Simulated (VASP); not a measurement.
# Cs3LuO3: single point with PBE

Crystal: Cs3LuO3.

```
Cs Lu O
1.0
     2.97614    1.71827    5.56166
    -2.97614    1.71827    5.56166
     0.00000   -3.43655    5.56166
Cs Lu O
3 1 3
Direct
  0.72355 0.72355 0.72355
  0.27645 0.27645 0.27645
  0.00000 0.00000 0.00000
  0.50000 0.50000 0.50000
  0.00000 0.00000 0.50000
  0.50000 0.00000 0.00000
  0.00000 0.50000 0.00000
```

The cell was generated, and may not be a known phase.

- Program: VASP 6.6.1
- Task: single point
- Functional: PBE
- Potentials or basis: VASP PAW PBE potentials, release 64 (Cs_sv, Lu, O)
- Cutoff: 600 eV
- k mesh: 2 × 2 × 2
- Occupations: gaussian, width 0.15 eV
- Spin: no spin polarisation

* Pressure: 0.2 GPa
* Largest force: 0.165 eV/Å
* Band gap on the k mesh: zero (bands 35 and 36 overlap by 0.10 eV)

Forces in eV/Å, atoms in the order of the input:
```
Cs   0.000  0.000 -0.165
Cs   0.000  0.000  0.165
Cs   0.000  0.000  0.000
Lu   0.000  0.000  0.000
O    0.000  0.000  0.000
O    0.000  0.000  0.000
O    0.000  0.000  0.000
```

Stress tensor (GPa, compression positive):
```
-0.03  0.00  0.00
 0.00 -0.03  0.00
 0.00  0.00  0.62
```

Levels at points of the mesh, in eV from the Fermi level:
| k point | band 33 | band 34 | band 35 | band 36 | band 37 | band 38 |
| --- | --- | --- | --- | --- | --- | --- |
| (0.00, 0.00, 0.00) | -0.55 | -0.15 | 0.01 | 0.01 | 1.13 | 1.13 |
| (0.50, 0.00, 0.00) | -1.07 | -0.96 | -0.13 | 0.86 | 1.70 | 1.82 |
| (0.50, 0.50, 0.00) | -0.63 | -0.59 | -0.18 | 0.47 | 1.13 | 1.63 |
| (0.50, 0.50, 0.50) | -0.55 | -0.35 | -0.10 | -0.10 | 1.15 | 1.15 |

It took 3.3 min on 1 thread of Intel Xeon 8481C, on a shared host, peak memory 0.42 GiB.

Caveat: the k points lie up to 0.64 Å⁻¹ apart; semilocal functionals underestimate gaps, and a narrow one can read as zero; spin-orbit coupling is left out, which moves the levels of the heavy elements.
